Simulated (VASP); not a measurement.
**Ru: single point with PBE**

Crystal: Ru.

```xyz
1
Lattice="-1.5267 1.5267 1.5267 1.5267 -1.5267 1.5267 1.5267 1.5267 -1.5267" Properties=species:S:1:pos:R:3 pbc="T T T"
Ru    0.0000    0.0000    0.0000
```

This isn't the form of Ru at room conditions, which is hcp.

```json
{"Program": "VASP 6.6.1", "Task": "single point", "Functional": "PBE", "Potentials or basis": "VASP PAW PBE potentials, release 64 (Ru_pv)", "Cutoff": "500 eV", "k mesh": "10 × 10 × 10", "Occupations": "gaussian, width 0.05 eV", "Spin": "no spin polarisation", "Dipole correction": "no", "Further INCAR settings": "ALGO = Normal; EDIFF = 1e-06; NBANDS = 13"}
```

```json
{"Pressure": "-0.1 GPa", "Band gap on the k mesh": "zero (bands 7 and 8 overlap by 3.16 eV)"}
```

Levels at points of the mesh, in eV from the Fermi level:
```tsv
k point	band 3	band 4	band 5	band 6	band 7	band 8	band 9	band 10	band 11	band 12
(0.00, 0.00, 0.00)	-42.53	-7.84	-2.70	-2.70	-2.70	-0.07	-0.07	10.58	17.16	17.16
(0.50, 0.00, 0.00)	-42.54	-5.99	-4.40	-0.09	0.37	1.20	2.37	10.01	10.59	13.62
(0.50, 0.50, 0.50)	-43.19	-6.06	-6.06	1.78	1.78	1.78	9.25	9.25	9.25	10.58
```

Wall time 3.8 s on 1 thread of Intel Xeon 8481C, on a shared host, peak memory 0.12 GiB.
